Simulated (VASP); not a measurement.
Here is a VASP 6.6.1 calculation.

INCAR

```
PREC     = Accurate       # precision mode
ENCUT    = 520            # plane-wave cutoff, eV
EDIFF    = 1E-7           # SCF threshold, eV
ISMEAR   = -1             # smearing method
SIGMA    = 0.1            # smearing width, eV
LREAL    = False          # projectors in reciprocal space
LASPH    = True           # aspherical terms in the spheres
NELM     = 60             # most SCF steps
ALGO     = Normal         # electronic algorithm
ISIF     = 2              # what is computed and relaxed
LWAVE    = False          # write WAVECAR
LCHARG   = False          # write CHGCAR
GGA      = PE             # functional
NBANDS   = 11             # bands
```

File KPOINTS:

```
regular mesh
0
Gamma
  15 15 15
```

The input POSCAR:

```
Ni
1.0
    2.2950796477      0.0000000000      0.0000000000
    0.0000000000      2.2950796477      0.0000000000
    0.0000000000      0.0000000000      2.2950796477
Ni
1
Direct
    0.0000000000      0.0000000000      0.0000000000
```

Potentials or basis: VASP PAW PBE potentials, release 64 (Ni).

Command:

```console
$ cat potpaw_PBE.64/Ni/POTCAR > POTCAR
$ mpirun -np 1 vasp_std > vasp.out
```

Estimate the pressure.

6.3 GPa.

Estimate the band gap on the k mesh.

zero (band 5 reaches 8.71 eV, above the bottom of band 6 at 7.48 eV).

Caveat: the run has no spin polarisation. Spin polarisation is off, so any magnetic state and its effect on volume and gap are missing.

Cost: the PBE single point behind this took 9.9 s (wall time) on one MPI rank of Intel Xeon 6975P-C (Granite Rapids). The host was shared, so the time is rough.
